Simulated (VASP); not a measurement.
# MoS2 (R3m) in VASP: further runs

Runs on MoS2. Level: LDA. Tasks: single point.

All numbers are computed with VASP 6.6.1; they aren't measurements. Logs are shortened: lines on timing, memory, paths and dates and some standing lists are left out, and cuts for length are marked.

## (1) The cell of the first run

Symmetry: R3m, No. 160, trigonal system. Conventional cell: a = 3.113 Å, b = 3.113 Å, c = 17.456 Å, α = 90.00°, β = 90.00°, γ = 120.00°. Within 3.2 Å of Mo (site symmetry 3m) lie 6 S at 2.37 to 2.38 Å and 6 Mo at 3.11 Å. S (site symmetry 3m) has 3 Mo at 2.37 Å and 10 S at 3.11 to 3.25 Å within 3.3 Å. Within 3.3 Å of S (site symmetry 3m) lie 3 Mo at 2.38 Å and 10 S at 3.11 to 3.25 Å.

## (2) Single point, LDA

Contents of INCAR:

```
SYSTEM = MoS2
  PREC = Accurate
  ENCUT = 500
  EDIFF = 1E-6
  ISMEAR = 0
  SIGMA = 0.01
  LREAL = .False.
  LASPH = .True.
  NELM = 120
  ALGO = Normal
  ISIF = 2
  LWAVE = .False.
  LCHARG = .False.
  NBANDS = 20
  GGA_COMPAT = .False.
```

Contents of KPOINTS:

```
Automatic mesh
0
Gamma
  8 8 8
  0 0 0
```

Contents of POSCAR:

```
MoS2
1.0
    1.5564828739      0.8986358062      5.8186392004
   -1.5564828739      0.8986358062      5.8186392004
    0.0000000000     -1.7972716124      5.8186392004
Mo S
1 2
Direct
    0.0000656381      0.0000656381      0.0000656381
    0.2445235414      0.2445235414      0.2445235414
    0.4224108205      0.4224108205      0.4224108205
```

Potentials or basis: VASP PAW LDA potentials, release 64 (Mo_sv, S).

On the command line:

```sh
$ cat potpaw_LDA.64/Mo_sv/POTCAR potpaw_LDA.64/S/POTCAR > POTCAR
$ mpirun -np 1 vasp_std > vasp.out
```

OUTCAR:

```text
SYSTEM = MoS2
   PREC = Accurate
   ENCUT = 500
   EDIFF = 1E-6
   ISMEAR = 0
   LREAL = .False.
   LASPH = .True.
   NELM = 120
   ISIF = 2

 ion  position               nearest neighbor table
   1  0.000  0.000  0.000-   2 2.37   2 2.37   2 2.37   3 2.38   3 2.38   3 2.38
   2  0.245  0.245  0.245-   1 2.37   1 2.37   1 2.37
   3  0.422  0.422  0.422-   1 2.38   1 2.38   1 2.38

  LATTYP: Found a trigonal (rhomboedric) cell.
 ALAT       =     6.0898889475
 COS(alpha) =     0.8693528494

  Lattice vectors:

 A1 = (   1.5564828739,   0.8986358062,   5.8186392004)
 A2 = (  -1.5564828739,   0.8986358062,   5.8186392004)
 A3 = (   0.0000000000,  -1.7972716124,   5.8186392004)

Analysis of symmetry for initial positions (statically):
=====================================================================
 Subroutine PRICEL returns:
 Original cell was already a primitive cell.

 Routine SETGRP: Setting up the symmetry group for a
 trigonal (rhombohedral) supercell.

 Subroutine GETGRP returns: Found  6 space group operations
 (whereof  6 operations were pure point group operations)
 out of a pool of 12 trial point group operations.

The static configuration has the point symmetry C_3v.

Analysis of symmetry for dynamics (positions and initial velocities):
=====================================================================
 Subroutine PRICEL returns:
 Original cell was already a primitive cell.

 Routine SETGRP: Setting up the symmetry group for a
 trigonal (rhombohedral) supercell.

 Subroutine GETGRP returns: Found  6 space group operations
 (whereof  6 operations were pure point group operations)
 out of a pool of 12 trial point group operations.

The dynamic configuration has the point symmetry C_3v.

 Subroutine INISYM returns: Found  6 space group operations
 (whereof  6 operations are pure point group operations),
 and found     1 'primitive' translations

----------------------------------------------------------------------------------------

                                     Primitive cell

  volume of cell :      48.8316

  direct lattice vectors                    reciprocal lattice vectors
     1.556482874  0.898635806  5.818639200     0.321237071  0.185466310  0.057287163
    -1.556482874  0.898635806  5.818639200    -0.321237071  0.185466310  0.057287163
     0.000000000 -1.797271612  5.818639200     0.000000000 -0.370932619  0.057287163

  length of vectors
     6.089888948  6.089888948  6.089888948     0.375330291  0.375330291  0.375330291

  position of ions in fractional coordinates (direct lattice)
     0.000065638  0.000065638  0.000065638
     0.244523541  0.244523541  0.244523541
     0.422410820  0.422410820  0.422410820

  ion indices of the primitive-cell ions
   primitive index   ion index
                 1           1
                 2           2
                 3           3

----------------------------------------------------------------------------------------

 KPOINTS: Automatic mesh

Automatic generation of k-mesh.
 Grid dimensions read from file:
 generate k-points for:    8    8    8

 Generating k-lattice:

  Cartesian coordinates                     Fractional coordinates (reciprocal lattice)
     0.040154634  0.023183289  0.007160895     0.125000000  0.000000000  0.000000000
    -0.040154634  0.023183289  0.007160895     0.000000000  0.125000000  0.000000000
     0.000000000 -0.046366577  0.007160895     0.000000000  0.000000000  0.125000000

  Length of vectors
     0.046916286  0.046916286  0.046916286

  Shift w.r.t. Gamma in fractional coordinates (k-lattice)
     0.000000000  0.000000000  0.000000000

 Subroutine IBZKPT returns following result:
 ===========================================

 Found     65 irreducible k-points:

 Following reciprocal coordinates:
            Coordinates               Weight
  0.000000  0.000000  0.000000      1.000000
  0.125000 -0.000000  0.000000      6.000000
  0.250000 -0.000000  0.000000      6.000000
  0.375000 -0.000000 -0.000000      6.000000
  0.500000 -0.000000  0.000000      3.000000
  0.125000  0.125000  0.000000      6.000000
[... 16 lines left out ...]
  0.250000  0.125000  0.125000      6.000000
  0.375000  0.125000  0.125000      6.000000
 [... further k-points ...]
   k-points           NKPTS =     65   k-points in BZ     NKDIM =     65   number of bands    NBANDS=     20
   number of dos      NEDOS =    301   number of ions     NIONS =      3
   total plane-waves  NPLWV = 110592
   dimension x,y,z NGX =    48 NGY =   48 NGZ =   48
   dimension x,y,z NGXF=    96 NGYF=   96 NGZF=   96
   ions per type =               1   2
   NGX,Y,Z   is equivalent  to a cutoff of  13.10, 13.10, 13.10 a.u.
   NGXF,Y,Z  is equivalent  to a cutoff of  26.21, 26.21, 26.21 a.u.
 SYSTEM =  MoS2
   PREC   = accura    normal or accurate (medium, high low for compatibility)
   ISTART =      0    job   : 0-new  1-cont  2-samecut
   ICHARG =      2    charge: 1-file 2-atom 10-const
   ISPIN  =      1    spin polarized calculation?
   LNONCOLLINEAR =      F non collinear calculations
   LSORBIT =      F    spin-orbit coupling
   LASPH  =      T    aspherical Exc in radial PAW
   ENCUT  =  500.0 eV  36.75 Ry    6.06 a.u.  11.10 11.10 11.10*2*pi/ulx,y,z
   NELM   =    120;   NELMIN=  2; NELMDL= -5     # of ELM steps
   EDIFF  = 0.1E-05   stopping-criterion for ELM
   LREAL  =      F    real-space projection
   EDIFFG = 0.1E-04   stopping-criterion for IOM
   NSW    =      0    number of steps for IOM
   IBRION =     -1    ionic relax: 0-MD 1-quasi-New 2-CG
   NFREE  =      0    steps in history (QN), initial steepest desc. (CG)
   ISIF   =      2    stress and relaxation
   ISYM   =      2    0-nonsym 1-usesym 2-fastsym
   POTIM  = 0.5000    time-step for ionic-motion
   TEBEG  =    0.0;   TEEND  =   0.0 temperature during run
   PSTRESS=    0.0 pullay stress
   NELECT =      26.0000    total number of electrons
   NUPDOWN=      -1.0000    fix difference up-down
   EMIN   =  10.00;   EMAX   =-10.00  energy-range for DOS
   EFERMI =   0.00;   METHOD = LEGACY
   ISMEAR =     0;   SIGMA  =   0.01  broadening in eV -4-tet -1-fermi 0-gaus
   EFERMI_NEDOS =   21; number of points for ismear=-14 and -15
   IALGO  =     38    algorithm
   IMIX   =      4    mixing-type and parameters
     AMIX     =   0.40;   BMIX     =  1.00
     AMIX_MAG =   1.60;   BMIX_MAG =  1.00
  volume/ion in A,a.u.               =      16.28       109.84
  Fermi-wavevector in a.u.,A,eV,Ry     =   1.326882  2.507444 23.954640  1.760616
  Thomas-Fermi vector in A             =   2.456236
   LORBIT       =      0    0 simple, 1 ext, 2 COOP (PROOUT), +10 PAW based schemes
   GGA     = CA    functional components
   LHFCALC =     F    Hartree Fock is set to
   AEXX    =    0.0000 exact exchange contribution
   IVDW    =     0    specifies the selected vdW correction
   LEPSILON=     F    determine dielectric tensor
   LRPA    =     F    only Hartree local field effects (RPA)
 non-spin polarized calculation
 Gauss-broadening in eV      SIGMA  =   0.01
  energy-cutoff  :      500.00
  volume of cell :       48.83
 maximum number of plane-waves:      1258
 NGX is ok and might be reduce to    48

 number of electron      25.9999999 magnetization

 Free energy of the ion-electron system (eV)
  ---------------------------------------------------
  ext. energy  EPLUGINS =         0.00000000
  ---------------------------------------------------
  free energy    TOTEN  =       -24.46566990 eV

  energy without entropy =      -24.46566990  energy(sigma->0) =      -24.46566990

 E-fermi :   9.0989     XC(G=0): -11.6479

 val. band max:        8.8758822991   @ k =   0.5000   0.5000   0.5000
 cond. band min:       9.5505128935   @ k =  -0.2500   0.1250   0.0000
 fundamental gap:      0.6746305944
 Fermi energy:         9.0988846881

 k-point     1 :       0.0000    0.0000    0.0000
  band No.  band energies     occupation
      1     -52.4983      2.00000
      2     -26.9043      2.00000
      3     -26.5965      2.00000
      4     -26.5965      2.00000
      5      -6.7170      2.00000
      6      -4.6416      2.00000
[... 12 lines left out ...]
     19      16.6052      0.00000
     20      18.1913      0.00000

 k-point     2 :       0.1250   -0.0000    0.0000
  band No.  band energies     occupation
      1     -52.4907      2.00000
      2     -26.8898      2.00000
      3     -26.6691      2.00000
      4     -26.6128      2.00000
      5      -6.4552      2.00000
      6      -4.5763      2.00000
[... 12 lines left out ...]
     19      17.3550      0.00000
     20      17.9860      0.00000

 k-point     3 :       0.2500   -0.0000    0.0000
  band No.  band energies     occupation
      1     -52.4722      2.00000
      2     -26.8548      2.00000
      3     -26.8411      2.00000
      4     -26.6521      2.00000
      5      -5.7522      2.00000
      6      -4.4001      2.00000
[... 12 lines left out ...]
     19      16.8437      0.00000
     20      17.9960      0.00000

 k-point     4 :       0.3750   -0.0000   -0.0000
  band No.  band energies     occupation
      1     -52.4536      2.00000
      2     -27.0088      2.00000
      3     -26.8195      2.00000
      4     -26.6910      2.00000
      5      -4.8841      2.00000
      6      -4.1976      2.00000
[... 12 lines left out ...]
     19      15.8177      0.00000
     20      16.3082      0.00000

 k-point     5 :       0.5000   -0.0000    0.0000
  band No.  band energies     occupation
      1     -52.4459      2.00000
      2     -27.0770      2.00000
      3     -26.8048      2.00000
      4     -26.7070      2.00000
      5      -4.4207      2.00000
      6      -4.1238      2.00000
[... 12 lines left out ...]
     19      15.1131      0.00000
     20      16.1867      0.00000
[... 353 lines left out ...]
      6      -4.2215      2.00000
[... 12 lines left out ...]
     19      15.8749      0.00000
     20      16.8015      0.00000

 k-point    22 :       0.1250    0.1250    0.1250
  band No.  band energies     occupation
      1     -52.4983      2.00000
      2     -26.9043      2.00000
      3     -26.5965      2.00000
      4     -26.5965      2.00000
      5      -6.6667      2.00000
      6      -4.7455      2.00000
[... 12 lines left out ...]
     19      16.7178      0.00000
     20      18.3765      0.00000

 k-point    23 :       0.2500    0.1250    0.1250
  band No.  band energies     occupation
      1     -52.4907      2.00000
      2     -26.8899      2.00000
      3     -26.6691      2.00000
      4     -26.6128      2.00000
      5      -6.3754      2.00000
      6      -4.7266      2.00000
[... 12 lines left out ...]
     19      17.5395      0.00000
     20      17.9663      0.00000

 k-point    24 :       0.3750    0.1250    0.1250
  band No.  band energies     occupation
      1     -52.4722      2.00000
      2     -26.8548      2.00000
      3     -26.8411      2.00000
      4     -26.6521      2.00000
      5      -5.6601      2.00000
      6      -4.5414      2.00000
[... 12 lines left out ...]
     19      17.0160      0.00000
     20      17.6587      0.00000

 [... further k-points ...]

------------------------ aborting loop because EDIFF is reached ----------------------------------------

  FORCE on cell =-STRESS in cart. coord.  units (eV):
  Direction    XX          YY          ZZ          XY          YZ          ZX
  --------------------------------------------------------------------------------------
  -------------------------------------------------------------------------------------
  Total        0.6551535      0.6551535      0.6434920      0.0000000      0.0000000      0.0000000
  in kB       21.4957638     21.4957638     21.1131486      0.0000000      0.0000000      0.0000000
  external PRESSURE =      21.3682254 kB  Pullay stress =       0.0000000 kB

 VOLUME and BASIS-vectors are now :
 -----------------------------------------------------------------------------
  energy-cutoff  :      500.00
  volume of cell :       48.83
      direct lattice vectors                 reciprocal lattice vectors
     1.556482874  0.898635806  5.818639200     0.321237071  0.185466310  0.057287163
    -1.556482874  0.898635806  5.818639200    -0.321237071  0.185466310  0.057287163
     0.000000000 -1.797271612  5.818639200     0.000000000 -0.370932619  0.057287163

 POSITION                                       TOTAL-FORCE (eV/Angst)
 -----------------------------------------------------------------------------------
      0.00000      0.00000      0.00115         0.000000      0.000000      0.000103
      0.00000      0.00000      4.26838         0.000000      0.000000     -0.013901
      0.00000      0.00000      7.37357         0.000000      0.000000      0.013798
 -----------------------------------------------------------------------------------
    total drift:                                0.000000     -0.000000      0.000029

  FREE ENERGIE OF THE ION-ELECTRON SYSTEM (eV)
  ---------------------------------------------------
  free  energy   TOTEN  =       -24.4656698990 eV

  energy  without entropy=      -24.4656698990  energy(sigma->0) =      -24.46566990
```

Wall time 1.8 min (1 thread of Intel Xeon 8481C, shared host); peak memory 0.28 GiB.

What came out:

* Free energy: -24.4657 eV
* Pressure: 2.1 GPa
* Largest force: 0.014 eV/Å
* Band gap on the k mesh: 0.67 eV (least direct gap 2.01 eV)

Forces in eV/Å, atoms in the order of the input:
```
Mo   0.000  0.000  0.000
S    0.000  0.000 -0.014
S    0.000  0.000  0.014
```

A k mesh can miss the band edges.

## (3) Single point, LDA

This run uses another cell than the first one, of 15.37 Å³/atom.

Contents of INCAR:

```
ALGO = Normal
EDIFF = 1E-6
ENCUT = 500
GGA_COMPAT = False
ISIF = 2
ISMEAR = 0
LASPH = True
LCHARG = False
LREAL = False
LWAVE = False
NBANDS = 20
NELM = 120
PREC = Accurate
SIGMA = 0.01
```

Contents of KPOINTS:

```
k-points
0
Gamma
  8 8 8
```

Contents of POSCAR:

```
MoS2
1.0
    1.5411815798      0.8898016000      5.6031165681
   -1.5411815798      0.8898016000      5.6031165681
    0.0000000000     -1.7796031999      5.6031165681
Mo S
1 2
Direct
    0.0000213912      0.0000213912      0.0000213912
    0.2410513027      0.2410513027      0.2410513027
    0.4259273061      0.4259273061      0.4259273061
```

Potentials or basis: VASP PAW LDA potentials, release 64 (Mo_sv, S).

On the command line:

```sh
$ cat potpaw_LDA.64/Mo_sv/POTCAR potpaw_LDA.64/S/POTCAR > POTCAR
$ mpirun -np 1 vasp_std > vasp.out
```

It took 1.7 min on 1 thread of Intel Xeon 8481C, shared host; peak memory 0.28 GiB.

It converged, with:

- Free energy: -24.3905 eV
- Pressure: 7.2 GPa
- Largest force: 0.011 eV/Å
- Band gap on the k mesh: 0.43 eV (least direct gap 1.78 eV)

Forces in eV/Å, atoms in the order of the input:
```
Mo   0.000  0.000 -0.001
S    0.000  0.000 -0.009
S    0.000  0.000  0.011
```

Levels at points of the mesh, in eV from the valence-band top:
| k point | band 11 | band 12 | band 13 | band 14 | band 15 | band 16 |
| --- | --- | --- | --- | --- | --- | --- |
| (0.00, 0.00, 0.00) | -2.70 | -2.01 | -0.77 | 1.60 | 1.60 | 2.28 |
| (0.50, 0.00, 0.00) | -2.72 | -2.07 | -1.76 | 1.47 | 1.71 | 2.78 |
| (0.50, 0.50, 0.00) | -3.77 | -2.39 | -1.78 | 1.36 | 1.93 | 2.70 |
| (0.50, 0.50, 0.50) | -2.60 | -2.60 | 0.00 | 1.78 | 1.78 | 1.98 |

Caveat: the cell stands under pressure. A k mesh can miss the band edges.
